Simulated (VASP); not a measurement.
A run of VASP 6.6.1 is set up as follows.

INCAR

```
SYSTEM = Sn
  ALGO = Normal
  EDIFF = 1E-8
  ENCUT = 520
  GGA = CA
  ISIF = 2
  ISMEAR = -1
  LASPH = .TRUE.
  LCHARG = .FALSE.
  LEFG = .TRUE.
  LREAL = .FALSE.
  LWAVE = .FALSE.
  NBANDS = 21
  NELM = 100
  PREC = Accurate
  SIGMA = 0.05
```

File KPOINTS:

```
k-points
0
G
  15 15 10
  0 0 0
```

The input POSCAR:

```
Sn
1.0
   -2.8707850000      2.9025980000      1.5906500000
    2.9025980000     -2.8707850000      1.5906500000
    2.9291020000      2.9291020000     -1.5323330000
Sn
2
Direct
    0.0000000000      0.0000000000      0.0000000000
    0.7500000000      0.2500000000      0.5000000000
```

Potentials or basis: VASP PAW LDA potentials, release 64 (Sn_d).

Command:

```bash
$ cat potpaw_LDA.64/Sn_d/POTCAR > POTCAR
$ mpirun -np 1 vasp_std > vasp.out
```

What does it give for the band gap on the k mesh?

Zero (bands 14 and 15 overlap by 4.27 eV).

Estimate the pressure.

-1.7 GPa.

Estimate the largest force.

0.054 eV/Å.

Forces in eV/Å, atoms in the order of the input:
```
Sn  -0.038  0.038  0.000
Sn   0.038 -0.038  0.000
```

Caveat: the cell differs from its parent crystal (equal xy, yz and zx shear strains of +2 %); without QUAD_EFG the Cq values of the log hold for a quadrupole moment of 1 mb, not for the nuclei; spin-orbit coupling is left out, which moves the levels of the heavy elements.

Cost: the VASP run behind this (2 atoms in its input) needed 8.4 min (wall time) on one MPI rank of Intel Xeon Platinum 8488C (Sapphire Rapids). The host was shared with other jobs, which can slow a run.
